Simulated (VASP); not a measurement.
# GaN (I-4m2) in VASP: G0W0 quasiparticle levels with PBE

Aim: the G0W0 quasiparticle levels of GaN with PBE.

Program: VASP 6.6.1. These are calculated values, not measurements. Logs are shortened: lines on timing, memory, paths and dates and some standing lists are left out, and cuts for length are marked.

## Step 1: The cell of the first run

The structure is tetragonal, space group I-4m2 (No. 119). Conventional cell: a = 3.180 Å, b = 3.180 Å, c = 4.633 Å, α = 90.00°, β = 90.00°, γ = 90.00°. Within 2.6 Å of Ga (site symmetry -4m2) lie 4 N at 1.97 Å. N (site symmetry -4m2) has 4 Ga at 1.97 Å within 2.6 Å.

## Step 2: G0W0 quasiparticle levels, PBE

The input, POSCAR:

```
GaN
1.0
    0.0000000000      2.2489525448      2.2489525448
    2.3164211212      0.0000000000      2.2489525448
    2.3164211212      2.2489525448      0.0000000000
Ga N
1 1
Direct
    0.0000000000      0.0000000000      0.0000000000
    0.2500000000      0.2500000000      0.2500000000
```

The input, INCAR.step1:

```
PREC = Accurate
ENCUT = 500
EDIFF = 1E-8
ISMEAR = 0
SIGMA = 0.01
LREAL = F
LASPH = T
NELM = 60
ALGO = Normal
LWAVE = T
LCHARG = F
GGA = PE
```

The input, INCAR.step2:

```
PREC = Accurate
ENCUT = 500
EDIFF = 1E-8
ISMEAR = 0
SIGMA = 0.01
LREAL = F
LASPH = T
NELM = 1
ALGO = Exact
LWAVE = T
LCHARG = F
GGA = PE
NBANDS = 106
LOPTICS = T
ISTART = 1
```

The input, INCAR.step3:

```
PREC = Accurate
ENCUT = 500
EDIFF = 1E-8
ISMEAR = 0
SIGMA = 0.01
LREAL = F
LASPH = T
ALGO = EVGW0
LWAVE = F
LCHARG = F
GGA = PE
NELMGW = 1
NBANDS = 106
ENCUTGW = 150.0
NOMEGA = 96
PRECFOCK = Fast
ISTART = 1
NBANDSGW = 17
OMEGAMAX = 20
```

The input, KPOINTS:

```
Automatic mesh
0
Gamma
  6 6 6
```

Potentials or basis: VASP PAW PBE potentials, release 64 (Ga_d_GW, N_GW).

The run is started by

```console
$ cat potpaw_PBE.64/Ga_d_GW/POTCAR potpaw_PBE.64/N_GW/POTCAR > POTCAR
$ cp INCAR.step1 INCAR
$ mpirun -np 1 vasp_std > vasp.out
$ cp INCAR.step2 INCAR
$ mpirun -np 1 vasp_std > vasp.out
$ cp INCAR.step3 INCAR
$ mpirun -np 1 vasp_std > vasp.out
```

OUTCAR:

```text
PREC = Accurate
   ENCUT = 500
   EDIFF = 1E-8
   ISMEAR = 0
   LREAL = F
   LASPH = T
   GGA = PE
   NELMGW = 1
   ENCUTGW = 150.0
   PRECFOCK = Fast
   ISTART = 1

 ion  position               nearest neighbor table
   1  0.000  0.000  0.000-   2 1.97   2 1.97   2 1.97   2 1.97
   2  0.250  0.250  0.250-   1 1.97   1 1.97   1 1.97   1 1.97

  LATTYP: Found a body centered tetragonal cell.
 ALAT       =     3.1804991900
 C/A-ratio  =     1.4566399693

  Lattice vectors:

 A1 = (   2.3164211212,   0.0000000000,   2.2489525448)
 A2 = (   2.3164211212,   0.0000000000,  -2.2489525448)
 A3 = (  -2.3164211212,   2.2489525448,   0.0000000000)

Analysis of symmetry for initial positions (statically):
=====================================================================
 Subroutine PRICEL returns:
 Original cell was already a primitive cell.

 Routine SETGRP: Setting up the symmetry group for a
 body centered tetragonal supercell.

 Subroutine GETGRP returns: Found  8 space group operations
 (whereof  8 operations were pure point group operations)
 out of a pool of 16 trial point group operations.

The static configuration has the point symmetry D_2d.

Analysis of symmetry for dynamics (positions and initial velocities):
=====================================================================
 Subroutine PRICEL returns:
 Original cell was already a primitive cell.

 Routine SETGRP: Setting up the symmetry group for a
 body centered tetragonal supercell.

 Subroutine GETGRP returns: Found  8 space group operations
 (whereof  8 operations were pure point group operations)
 out of a pool of 16 trial point group operations.

The dynamic configuration has the point symmetry D_2d.

 Subroutine INISYM returns: Found  8 space group operations
 (whereof  8 operations are pure point group operations),
 and found     1 'primitive' translations

----------------------------------------------------------------------------------------

                                     Primitive cell

  volume of cell :      23.4319

  direct lattice vectors                    reciprocal lattice vectors
     0.000000000  2.248952545  2.248952545    -0.215850216  0.222325723  0.222325723
     2.316421121  0.000000000  2.248952545     0.215850216 -0.222325723  0.222325723
     2.316421121  2.248952545  0.000000000     0.215850216  0.222325723 -0.222325723

  length of vectors
     3.180499190  3.228559177  3.228559177     0.381377464  0.381377464  0.381377464

  position of ions in fractional coordinates (direct lattice)
     0.000000000  0.000000000  0.000000000
     0.250000000  0.250000000  0.250000000

  ion indices of the primitive-cell ions
   primitive index   ion index
                 1           1
                 2           2

----------------------------------------------------------------------------------------

 KPOINTS: Automatic mesh

Automatic generation of k-mesh.
 Grid dimensions read from file:
 generate k-points for:    6    6    6

 Generating k-lattice:

  Cartesian coordinates                     Fractional coordinates (reciprocal lattice)
    -0.035975036  0.037054287  0.037054287     0.166666667  0.000000000  0.000000000
     0.035975036 -0.037054287  0.037054287     0.000000000  0.166666667 -0.000000000
     0.035975036  0.037054287 -0.037054287     0.000000000 -0.000000000  0.166666667

  Length of vectors
     0.063562911  0.063562911  0.063562911

  Shift w.r.t. Gamma in fractional coordinates (k-lattice)
     0.000000000  0.000000000  0.000000000

 Subroutine IBZKPT returns following result:
 ===========================================

 Found     30 irreducible k-points:

 Following reciprocal coordinates:
            Coordinates               Weight
  0.000000  0.000000  0.000000      1.000000
  0.166667 -0.000000 -0.000000      8.000000
  0.333333 -0.000000 -0.000000      8.000000
  0.500000 -0.000000 -0.000000      4.000000
  0.166667  0.166667  0.000000      4.000000
  0.333333  0.166667  0.000000     16.000000
[... 16 lines left out ...]
 -0.333333  0.500000  0.166667      4.000000
  0.333333 -0.333333  0.166667      8.000000
 [... further k-points ...]
   k-points           NKPTS =     30   k-points in BZ     NKDIM =    216   number of bands    NBANDS=    106
   number of dos      NEDOS =    301   number of ions     NIONS =      2
   total plane-waves  NPLWV =  13824
   dimension x,y,z NGX =    24 NGY =   24 NGZ =   24
   dimension x,y,z NGXF=    48 NGYF=   48 NGZF=   48
   ions per type =               1   1
   NGX,Y,Z   is equivalent  to a cutoff of  12.54, 12.36, 12.36 a.u.
   NGXF,Y,Z  is equivalent  to a cutoff of  25.09, 24.72, 24.72 a.u.
 SYSTEM =  unknown system
   PREC   = accura    normal or accurate (medium, high low for compatibility)
   ISTART =      1    job   : 0-new  1-cont  2-samecut
   ICHARG =      0    charge: 1-file 2-atom 10-const
   ISPIN  =      1    spin polarized calculation?
   LNONCOLLINEAR =      F non collinear calculations
   LSORBIT =      F    spin-orbit coupling
   LASPH  =      T    aspherical Exc in radial PAW
   ENCUT  =  500.0 eV  36.75 Ry    6.06 a.u.   5.80  5.89  5.89*2*pi/ulx,y,z
   NELM   =     60;   NELMIN=  2; NELMDL=  0     # of ELM steps
   EDIFF  = 0.1E-07   stopping-criterion for ELM
   LREAL  =      F    real-space projection
   EDIFFG = 0.1E-06   stopping-criterion for IOM
   NSW    =      0    number of steps for IOM
   IBRION =     -1    ionic relax: 0-MD 1-quasi-New 2-CG
   NFREE  =      0    steps in history (QN), initial steepest desc. (CG)
   ISIF   =      0    stress and relaxation
   ISYM   =      3    0-nonsym 1-usesym 2-fastsym
   POTIM  = 0.5000    time-step for ionic-motion
   TEBEG  =    0.0;   TEEND  =   0.0 temperature during run
   PSTRESS=    0.0 pullay stress
   NELECT =      18.0000    total number of electrons
   NUPDOWN=      -1.0000    fix difference up-down
   EMIN   =  10.00;   EMAX   =-10.00  energy-range for DOS
   EFERMI =   0.00;   METHOD = LEGACY
   ISMEAR =     0;   SIGMA  =   0.01  broadening in eV -4-tet -1-fermi 0-gaus
   EFERMI_NEDOS =   21; number of points for ismear=-14 and -15
   IALGO  =     38    algorithm
   IMIX   =      4    mixing-type and parameters
     AMIX     =   0.40;   BMIX     =  1.00
     AMIX_MAG =   1.60;   BMIX_MAG =  1.00
  volume/ion in A,a.u.               =      11.72        79.06
  Fermi-wavevector in a.u.,A,eV,Ry     =   1.499327  2.833317 30.585636  2.247981
  Thomas-Fermi vector in A             =   2.610971
   LORBIT       =      0    0 simple, 1 ext, 2 COOP (PROOUT), +10 PAW based schemes
   GGA     = PE    functional components
   LHFCALC =     T    Hartree Fock is set to
   PRECFOCK=fast      Normal, Fast or Accurate (Low or Medium for compatibility)
   ENCUT4O =  -1.0   cutoff for four orbital integrals eV
   NKREDX  =     1    reduce k-point grid by
   NKREDY  =     1    reduce k-point grid by
   NKREDZ  =     1    reduce k-point grid by
   AEXX    =    1.0000 exact exchange contribution
   HFSCREEN=    0.0000 screening length (either q_TF or 0.3 A-1)
   HFSCREENC=   0.0000 screening length for correlation (either q_TF or 0.3 A-1)
   ENCUTFOCK=  -1.0 apply spherical cutoff to Coloumb kernel
   IVDW    =     0    specifies the selected vdW correction
   LEPSILON=     F    determine dielectric tensor
   LRPA    =     F    only Hartree local field effects (RPA)
   LRPAFORCE           =     F    calculate RPA forces
   ENCUTGW             = 150.0    cutoff for response function in eV
   ENCUTGWSOFT         = 120.0    soft cutoff for Coulomb kernel in GW response function in eV
   ENCUTLF             =  -1.0    cutoff for local field effects
   NELMGW              =     1    number of iterations in solving QP/BSE equation
   NELMHF              =     1    number of iterations in the inner HF iteration
   NKREDLFX            =     1    NKREDLFY  =   1   NKREDLFZ  =   1
 non-spin polarized calculation
 Gauss-broadening in eV      SIGMA  =   0.01
  energy-cutoff  :      500.00
  volume of cell :       23.43
 maximum number of plane-waves:       605
  NGX = 14; NGY = 14; NGZ = 14
   NGX = 11   NGY = 11   NGZ = 11
 maximum number of plane-waves:       113
 NGX is ok and might be reduce to    14

 QP shifts <psi_nk| G(iteration)W_0 |psi_nk>: iteration 1
 for sc-GW calculations column KS-energies equals QP-energies in previous step
 and V_xc(KS)=  KS-energies - (<T + V_ion + V_H > + <T+V_H+V_ion>^1  + <V_x>^1)

 k-point   1 :       0.0000    0.0000    0.0000
  band No.  KS-energies  QP-energies   sigma(KS)   V_xc(KS)     V^pw_x(r,r')   Z            occupation Imag(sigma)

      1     -10.8782     -11.8606     -16.3505     -14.8354     -24.5203       0.6484       2.0000       0.9617
      2      -8.6424     -11.5020     -25.4600     -21.4885     -34.7937       0.7200       2.0000       0.1626
      3      -8.6110     -11.4700     -25.4872     -21.5143     -34.8369       0.7196       2.0000       0.1642
      4      -8.6110     -11.4700     -25.4872     -21.5143     -34.8369       0.7196       2.0000       0.1642
      5      -8.3284     -11.2866     -25.8812     -21.8061     -35.1861       0.7259       2.0000       0.1088
      6      -8.3284     -11.2866     -25.8812     -21.8061     -35.1861       0.7259       2.0000       0.1088
[... 9 lines left out ...]
     16      23.7494      24.3388     -11.0347     -11.7890      -5.2953       0.7815       0.0000      -0.4123
     17      23.7910      23.9977      -9.3349      -9.5986      -2.9427       0.7837       0.0000      -0.8013

 k-point   2 :       0.1667   -0.0000   -0.0000
  band No.  KS-energies  QP-energies   sigma(KS)   V_xc(KS)     V^pw_x(r,r')   Z            occupation Imag(sigma)

      1     -10.6135     -11.6963     -17.0678     -15.4243     -25.2899       0.6589       2.0000       0.9157
      2      -8.6016     -11.4652     -25.5021     -21.5272     -34.8434       0.7204       2.0000       0.1621
      3      -8.5796     -11.4474     -25.5338     -21.5529     -34.8889       0.7204       2.0000       0.1627
      4      -8.4857     -11.2478     -24.8792     -21.0520     -34.0758       0.7217       2.0000       0.2069
      5      -8.3317     -11.2908     -25.8883     -21.8106     -35.1938       0.7257       2.0000       0.1097
      6      -8.3268     -11.2801     -25.8537     -21.7864     -35.1613       0.7261       2.0000       0.1104
[... 9 lines left out ...]
     16      21.7764      22.1324      -9.9841     -10.4409      -4.2475       0.7794       0.0000      -0.3831
     17      25.0359      25.6469      -9.6574     -10.4439      -3.0278       0.7769       0.0000      -0.7431

 k-point   3 :       0.3333   -0.0000   -0.0000
  band No.  KS-energies  QP-energies   sigma(KS)   V_xc(KS)     V^pw_x(r,r')   Z            occupation Imag(sigma)

      1     -10.1959     -11.6629     -19.4436     -17.2626     -27.9913       0.6726       2.0000       0.7208
      2      -8.5594     -11.4340     -25.5574     -21.5689     -34.8976       0.7207       2.0000       0.1562
      3      -8.5379     -11.4174     -25.5870     -21.5934     -34.9363       0.7210       2.0000       0.1562
      4      -8.3160     -11.2751     -25.9133     -21.8378     -35.2407       0.7261       2.0000       0.1142
      5      -8.3027     -11.2576     -25.9032     -21.8351     -35.2339       0.7264       2.0000       0.1137
      6      -7.8121     -10.1514     -23.0490     -19.8000     -31.7353       0.7200       2.0000       0.3478
[... 9 lines left out ...]
     16      22.2889      22.7590     -10.6221     -11.2330      -4.5153       0.7694       0.0000      -0.4415
     17      28.0684      28.8044     -10.8090     -11.7475      -3.6239       0.7842       0.0000      -1.1005

 k-point   4 :       0.5000   -0.0000   -0.0000
  band No.  KS-energies  QP-energies   sigma(KS)   V_xc(KS)     V^pw_x(r,r')   Z            occupation Imag(sigma)

      1     -10.0706     -11.7808     -20.6915     -18.1923     -29.4436       0.6843       2.0000       0.6135
      2      -8.5516     -11.4307     -25.5572     -21.5647     -34.8890       0.7212       2.0000       0.1529
      3      -8.5302     -11.4152     -25.5894     -21.5912     -34.9277       0.7216       2.0000       0.1520
      4      -8.2938     -11.2544     -25.9519     -21.8766     -35.2989       0.7265       2.0000       0.1173
      5      -8.2757     -11.2359     -25.9528     -21.8831     -35.3016       0.7274       2.0000       0.1159
      6      -7.0633      -9.1842     -22.8014     -19.8468     -31.2995       0.7179       2.0000       0.3810
[... 374 lines left out ...]
      3      -8.4802     -11.3682     -25.5637     -21.5684     -34.8705       0.7229       2.0000       0.1481
      4      -8.3860     -11.3151     -25.7914     -21.7454     -35.1289       0.7240       2.0000       0.1324
      5      -8.2881     -11.2459     -25.9108     -21.8426     -35.2414       0.7271       2.0000       0.1126
      6      -7.1537      -9.2142     -22.3010     -19.4257     -30.7025       0.7166       2.0000       0.4015
[... 9 lines left out ...]
     16      26.8143      27.5636     -11.2401     -12.1998      -4.3402       0.7807       0.0000      -0.9605
     17      28.7325      29.2531      -9.7580     -10.4063      -3.1817       0.8032       0.0000      -0.9712

 k-point  23 :      -0.3333    0.5000    0.1667
  band No.  KS-energies  QP-energies   sigma(KS)   V_xc(KS)     V^pw_x(r,r')   Z            occupation Imag(sigma)

      1      -9.9244     -11.8363     -21.7899     -19.0219     -30.7241       0.6907       2.0000       0.5232
      2      -8.5017     -11.3920     -25.4562     -21.4591     -34.7112       0.7231       2.0000       0.1391
      3      -8.4306     -11.3487     -25.7635     -21.7299     -35.1354       0.7234       2.0000       0.1456
      4      -8.3429     -11.2762     -25.8915     -21.8465     -35.2766       0.7252       2.0000       0.1405
      5      -8.2866     -11.2464     -25.9237     -21.8526     -35.2584       0.7270       2.0000       0.1133
      6      -6.4132      -8.2954     -22.3247     -19.6885     -30.5805       0.7140       2.0000       0.4104
[... 9 lines left out ...]
     16      27.0118      27.7714     -11.3489     -12.3196      -4.4171       0.7825       0.0000      -0.9914
     17      28.6719      29.5719     -11.2755     -12.4166      -4.5888       0.7886       0.0000      -0.9088

 k-point  24 :       0.3333   -0.3333    0.1667
  band No.  KS-energies  QP-energies   sigma(KS)   V_xc(KS)     V^pw_x(r,r')   Z            occupation Imag(sigma)

      1      -9.9470     -11.8036     -21.5225     -18.8259     -30.4115       0.6885       2.0000       0.5468
      2      -8.5105     -11.4058     -25.5646     -21.5571     -34.8817       0.7225       2.0000       0.1473
      3      -8.4552     -11.3552     -25.6555     -21.6447     -34.9916       0.7230       2.0000       0.1468
      4      -8.3528     -11.2986     -25.8657     -21.8031     -35.2143       0.7251       2.0000       0.1266
      5      -8.2997     -11.2503     -25.8934     -21.8294     -35.2272       0.7260       2.0000       0.1169
      6      -6.5591      -8.5067     -22.4704     -19.7497     -30.7945       0.7158       2.0000       0.4027
[... 9 lines left out ...]
     16      27.2667      28.0039     -11.3555     -12.3114      -4.1768       0.7712       0.0000      -1.0240
     17      29.0844      29.8350     -10.7154     -11.6618      -4.0012       0.7931       0.0000      -0.9765

 [... further k-points ...]
```

Run time: 25 min. Hardware: 1 thread of Intel Xeon 8259CL, shared host; peak memory 0.59 GiB.

Results:

```yaml
Quasiparticle_gap: 2.59 eV
Least_direct_quasiparticle_gap: 2.59 eV
Band_gap_of_the_starting_levels_on_the_mesh: 1.52 eV
Least_direct_gap_of_the_starting_levels_on_the_mesh: 1.52 eV
```

Caveat: the k points lie up to 0.40 Å⁻¹ apart; bands, screening cutoff and mesh are small and nothing is extrapolated, so the quasiparticle values aren't converged; the structure was generated, so it needn't be the stable form of GaN.
